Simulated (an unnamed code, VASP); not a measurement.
One calculation of NaScSi, two programs

File POSCAR:

```
NaScSi
1.0
    0.0000000000      4.1260990000      0.0000000000
    4.1260990000      0.0000000000      0.0000000000
    2.0630500000      2.0630500000     -7.5443140000
Sc Si Na
2 2 2
Direct
    0.5000000000      0.0000000000      0.0000000000
    0.0000000000      0.5000000000      0.0000000000
    0.1200000000      0.1200000000      0.7600000000
    0.8800000000      0.8800000000      0.2400000000
    0.3249000000      0.3249000000      0.3502000000
    0.6751000000      0.6751000000      0.6498000000
```

File INCAR.step1:

```
SYSTEM = NaScSi
ALGO = Normal
EDIFF = 1E-5
ENCUT = 400
GGA = PE
GGA_COMPAT = .False.
ISIF = 2
ISMEAR = -1
LASPH = .True.
LCHARG = .False.
LREAL = .False.
LWAVE = .True.
NBANDS = 31
NELM = 120
PREC = Accurate
SIGMA = 0.1
```

Contents of INCAR.step2:

```
SYSTEM = NaScSi
ALGO = Normal
EDIFF = 1E-6
ENCUT = 400
GGA = PE
GGA_COMPAT = .False.
HFSCREEN = 0.2079
ISIF = 2
ISMEAR = -1
ISTART = 1
LASPH = .True.
LCHARG = .False.
LHFCALC = .True.
LREAL = .False.
LWAVE = .False.
NBANDS = 31
NELM = 120
PREC = Accurate
PRECFOCK = Normal
SIGMA = 0.1
```

KPOINTS

```
k-points
0
Gamma
  3 3 3
  0 0 0
```

Input for the unnamed code:

```yaml
crystal:
  lattice:
    - [0.0, 4.126099, 0.0]
    - [4.126099, 0.0, 0.0]
    - [2.06305, 2.06305, -7.544314]
  atoms:
    - { symbol: Sc, position: [0.5, 0.0, 0.0] }
    - { symbol: Sc, position: [0.0, 0.5, 0.0] }
    - { symbol: Si, position: [0.12, 0.12, 0.76] }
    - { symbol: Si, position: [0.88, 0.88, 0.24] }
    - { symbol: Na, position: [0.3249, 0.3249, 0.3502] }
    - { symbol: Na, position: [0.6751, 0.6751, 0.6498] }
  symmetry: { tolerance: 0.0003 }
kpoints:
  mp_grid: { grid: [3, 3, 3], shift: [0, 0, 0] }
magnetization:
  spin_polarized: false
scf:
  occupations: { method: fermi_dirac }
hamiltonian:
  pseudopotentials: { kind: paw }
  xc: hse06
basis:
  ecutwfc: 420
  fft_grid_basis: typed
output:
  forces: true
  stress: true
  eigenvalues: true
  bader: true
  populations: true
  elf: true
  write_potential: true
  volumetric_format: npy
  dos:
    e_range: [-12, 8]
    de: 0.05
    projected: { site_lists: { Na: [Na], Sc: [Sc], Si: [Si] } }
```

Alike in both runs: task single point; functional HSE06; k mesh 3 × 3 × 3; no spin polarisation.

|  | VASP | unnamed code |
| --- | --- | --- |
| version | VASP 6.6.1 | unnamed code |
| potentials or method | VASP PAW PBE potentials, release 64 (Sc_sv, Si, Na_pv) | PAW plane waves |
| plane-wave cutoff (eV) | 400 | 420 |
| occupations | fermi-dirac, width 0.1 eV | fermi-dirac |
| valence electrons in the cell | 44 | 48 |

|  | VASP | unnamed code | unnamed code less VASP |
| --- | --- | --- | --- |
| pressure (GPa) | 5.7 | 5.7 | +0.06 |
| traceless stress, the component that is largest in VASP (GPa) | 2.26 | 2.24 | -0.026 |
| rms of the force components (eV/Å) | 0.280 | 0.275 | -0.0047 |

Atom by atom the forces differ by 0.005 eV/Å (rms over components). VASP's potentials hold 44 valence electrons a cell and the unnamed code's 48, so a difference there can come from the potentials and not from the codes. The unnamed code's warnings: filled band counts differ across k points, stress exchange threshold loose, stress scf threshold loose.

The k mesh is coarse, so the values compare programs but aren't converged.

Time and hardware:

|  | unnamed code | VASP |
| --- | --- | --- |
| wall time | 29 s | not given |
| run on | 2 threads | 1 core |
| processor | AMD EPYC 9R45 (Zen 5) | Intel Xeon 8259CL |
| launch command | `dft run input.yaml --threads 2 --pin off --max-ram 5120MiB --backend cpu --events-out ev --progress --plain --runs-dir out` | `mpirun -np 1 vasp_std > vasp.out` |

Each time is that of a single run on a shared host, so it is rough. A time includes anything else that the run computed. The unnamed code was a development build.
